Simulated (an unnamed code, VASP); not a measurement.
Pb in VASP and in the unnamed code

```xyz
1
Lattice="0.0000 2.3585 2.3585 2.3585 0.0000 2.3585 2.3585 2.3585 0.0000" Properties=species:S:1:pos:R:3 pbc="T T T"
Pb    0.0000    0.0000    0.0000
```

Alike in both runs: task relaxation of cell and atoms; functional PBE; k mesh 13 × 13 × 13; occupations fermi-dirac, width 0.05 eV; no spin polarisation.

|  | VASP | unnamed code |
| --- | --- | --- |
| version | VASP 6.6.1 | unnamed code |
| potentials or method | VASP PAW PBE potentials, release 64 (Pb_d) | PAW with the unnamed code's default frozen-core files, scalar-relativistic |
| plane-wave cutoff (eV) | 600 | 420 |
| valence electrons in the cell | 14 | 14 |

VASP gave:

- relaxed volume (Å³/atom): 31.98
- relaxed cell length with the largest relative difference (Å): 3.563

Problem. Which values does the unnamed code return?

Solution. Relaxed volume (Å³/atom): 32.02; relaxed cell length with the largest relative difference (Å): 3.564.

Spin-orbit coupling is off throughout. Noted on VASP's run: the volume moved by over 15 %.

Cost of the runs:

|  | VASP | unnamed code |
| --- | --- | --- |
| wall time | not given | 3.8 s |
| run on | 1 core | 1 thread |
| processor | Intel Xeon 8259CL | Intel Xeon 6975P-C (Granite Rapids) |
| launch command | `mpirun -np 1 vasp_std > vasp.out` | `dft run input.yaml --threads 1 --pin off --max-ram 2048MiB --backend cpu --events-out ev --progress --plain --runs-dir out` |

Each time is that of a single run on a shared host, so it is rough. The unnamed code's time covers its whole relaxation, of 6 steps. The unnamed code was a development build.
